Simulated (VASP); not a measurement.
Runs of VASP 6.6.1 on CuO. The structure is that of space group P4/nmm (No. 129), or close to it. The cells are those of the table. 

```tsv
level	potentials or basis	U	cell	cutoff (eV)	gap on the mesh (eV)	pressure (GPa)	largest force (eV/Å)
PBE	VASP PAW PBE potentials, release 64 (Cu_sv_GW, O_h)	-	a = 3.154, b = 3.154, c = 4.618 Å, 4 atoms	1340	none	20.5	0.64
PBE+U	VASP PAW PBE potentials, release 64 (Cu_sv_GW, O)	Cu d U = 1.0 eV	a = 3.175, b = 3.175, c = 4.650 Å, 4 atoms	820	none	15.8	0.90
PBE	VASP PAW PBE potentials, release 64 (Cu_sv_GW, O_h)	-	a = 3.111, b = 3.111, c = 4.555 Å, 4 atoms	1340	none	(a)	0.07
PBEsol+U	VASP PAW PBE potentials, release 64 (Cu_sv_GW, O)	Cu d U = 4.5 eV	a = 3.175, b = 3.175, c = 4.650 Å, 4 atoms	820	none	(b)	1.39
PBE+U	VASP PAW PBE potentials, release 64 (Cu_sv_GW, O)	Cu d U = 5.3 eV	a = 3.175, b = 3.175, c = 4.650 Å, 4 atoms	820	none	13.8	0.96
PBE+U	VASP PAW PBE potentials, release 64 (Cu_sv_GW, O)	Cu d U = 4.0 eV	a = 3.175, b = 3.175, c = 4.650 Å, 4 atoms	820	none	14.4	0.95
PBE+U	VASP PAW PBE potentials, release 64 (Cu_sv_GW, O)	Cu d U = 6.0 eV	a = 3.175, b = 3.175, c = 4.650 Å, 4 atoms	820	none	13.6	0.96
```

Alike in all rows: task single point; no spin polarisation; k mesh 8 × 8 × 6; smearing fermi-dirac 0.05 eV.

Q: Fill in the values left out.

A: (a) 29.5; (b) 7.2.

Caveats: U without spin polarisation on a metal has little footing (at least some runs); semilocal functionals often make such compounds metallic where correlation or magnetic order opens a gap, which also shifts bond lengths (at least some runs); the stress differs along the axes, from -10 to 26 GPa (at least some runs); the stress differs along the axes, from -6 to 34 GPa (at least some runs); the stress differs along the axes, from -9 to 28 GPa (at least some runs); the stress differs along the axes, from -1 to 45 GPa (at least some runs); the stress differs along the axes, from -15 to 18 GPa (at least some runs).

A gap of «none» marks levels without a gap at the run's occupations.

Wall time of the runs with 4 atoms in the input: PBE+U single point (4 runs), 1.9 to 4.7 min each; PBEsol+U single point, 3.8 min; PBE single point (2 runs), 6.3 to 16 min each. They ran on one MPI rank of various AMD EPYC and Intel Xeon processors. Launch command: `mpirun -np 1 vasp_std > vasp.out`. Each time covers all that its run computed. The hosts were shared, so the times are rough.
